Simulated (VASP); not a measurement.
## Mg16O15 (a cell with a defect): single point with PBE

System: Mg16O15 (a cell with a defect).

```
Mg O
1.0
    -4.25438    4.25438    4.25438
     4.25438   -4.25438    4.25438
     4.25438    4.25438   -4.25438
Mg O
16 15
Direct
  0.01009 0.01290 0.01270
  0.99603 0.24837 0.74787
  0.01187 0.49768 0.49747
  0.99602 0.74805 0.24817
  0.24817 0.99635 0.75273
  0.25472 0.23478 0.51821
  0.25472 0.51840 0.23462
  0.24817 0.75292 0.99618
  0.50128 0.00071 0.50080
  0.49519 0.25468 0.25449
  0.50127 0.50100 0.00053
  0.49310 0.73832 0.73813
  0.73959 0.99239 0.24738
  0.73951 0.24755 0.99214
  0.75480 0.50535 0.74938
  0.75483 0.74960 0.50516
  0.99366 0.99604 0.49832
  0.11845 0.31269 0.31247
  0.99367 0.49850 0.99587
  0.00622 0.75349 0.75328
  0.25051 0.99190 0.24921
  0.25049 0.24942 0.99172
  0.25078 0.50223 0.76145
  0.25076 0.76162 0.50200
  0.50233 0.00157 0.00136
  0.50275 0.24972 0.75385
  0.50274 0.75405 0.24950
  0.75277 0.00549 0.75686
  0.75255 0.24765 0.49600
  0.75254 0.49619 0.24744
  0.75276 0.75704 0.00527
```

```yaml
Program: VASP 6.6.1
Task: single point
Functional: PBE
Potentials_or_basis: VASP PAW PBE potentials, release 64 (Mg, O)
Cutoff: 520 eV
k_mesh: 1 × 1 × 1, shifted
Occupations: fermi-dirac, width 0.01 eV
Spin: no spin polarisation
```

```json
{
 "Pressure": "2.4 GPa",
 "Largest force": "3.817 eV/Å",
 "Band gap on the k mesh": "2.69 eV"
}
```

Forces in eV/Å, atoms in the order of the input:
```
Mg  -0.048  0.092  0.092
Mg   0.003  0.080  0.071
Mg   0.138  0.047  0.046
Mg   0.001  0.071  0.081
Mg  -0.004 -0.009  0.103
Mg   0.042 -0.181  0.535
Mg   0.041  0.533 -0.175
Mg  -0.005  0.102 -0.009
Mg   0.003  0.024  0.036
Mg  -0.079  0.181  0.181
Mg   0.004  0.035  0.025
Mg   0.141  0.216  0.217
Mg   0.009  0.214 -0.054
Mg   0.009 -0.050  0.218
Mg   0.004 -0.124  0.057
Mg   0.004  0.056 -0.127
O   -0.008  0.056  0.117
O   -0.161 -2.692 -2.701
O   -0.008  0.113  0.056
O   -0.002  0.114  0.113
O    0.068  0.045  0.132
O    0.064  0.133  0.047
O   -0.114  0.013  0.179
O   -0.112  0.180  0.014
O   -0.002  0.219  0.217
O   -0.004 -0.002 -0.013
O   -0.004 -0.010 -0.002
O    0.197  0.141  0.129
O   -0.187  0.136  0.138
O   -0.187  0.137  0.134
O    0.199  0.131  0.141
```

Stress tensor (GPa, compression positive):
```
 0.93 -0.04 -0.04
-0.04  3.13 -1.18
-0.04 -1.18  3.13
```

Levels at points of the mesh, in eV from the valence-band top:
| k point | band 59 | band 60 | band 61 | band 62 | band 63 | band 64 |
| --- | --- | --- | --- | --- | --- | --- |
| (0.25, 0.25, 0.25) | -3.19 | -2.99 | 0.00 | 2.69 | 3.21 | 3.52 |

Run time: 2.5 min on 1 thread of Intel(R) Xeon(R) Processor (Emerald Rapids) (shared host), peak memory 0.4 GiB.

Caveat: the k points lie up to 1.04 Å⁻¹ apart.
